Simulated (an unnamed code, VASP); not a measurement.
**TlSi2: VASP beside the unnamed code**

```
Tl Si
1.0
     0.00000    3.06576    3.06576
     3.06576    0.00000    3.06576
     3.06576    3.06576    0.00000
Tl Si
1 2
Direct
  0.00000 0.00000 0.00000
  0.25000 0.25000 0.25000
  0.75000 0.75000 0.75000
```

Alike in both runs: task relaxation of cell and atoms; functional PBE; k mesh 6 × 6 × 6; occupations gaussian, width 0.1 eV; no spin polarisation.

|  | VASP | unnamed code |
| --- | --- | --- |
| version | VASP 6.6.1 | unnamed code |
| potentials or method | VASP PAW PBE potentials, release 64 (Tl_d, Si) | scalar-relativistic, plane waves, PAW |
| plane-wave cutoff (eV) | 600 | 420 |
| valence electrons in the cell | 21 | 21 |

VASP gave:

```
gap on the k mesh at the Fermi level, each at its own relaxed structure (eV)  : none
relaxed volume (Å³/atom)                                                      : 24.88
relaxed length of the cell vector where the two differ most in proportion (Å) : 4.726
```

Which values does the unnamed code return?

gap on the k mesh at the Fermi level, each at its own relaxed structure (eV): none; relaxed volume (Å³/atom): 24.69; relaxed length of the cell vector where the two differ most in proportion (Å): 4.714.

A gap of «none» marks a metal or a gap that the smearing closes.

Neither program's run includes spin-orbit coupling. Noted on VASP's run: the volume moved by over 15 %.

Cost of the runs:

|  | VASP | unnamed code |
| --- | --- | --- |
| wall time | not given | 6 s |
| run on | 1 core | 1 thread |
| processor | Intel Xeon 8259CL | Arm Neoverse V1 |
| launch command | `mpirun -np 1 vasp_std > vasp.out` | `dft run input.yaml --threads 1 --pin off --max-ram 2560MiB --backend cpu --events-out ev --progress --plain --runs-dir out` |

Each time is that of a single run on a host shared with other jobs, which can slow it. The unnamed code's time covers its whole relaxation, of 5 steps. The unnamed code was a development build. These times show the scale of the cost.
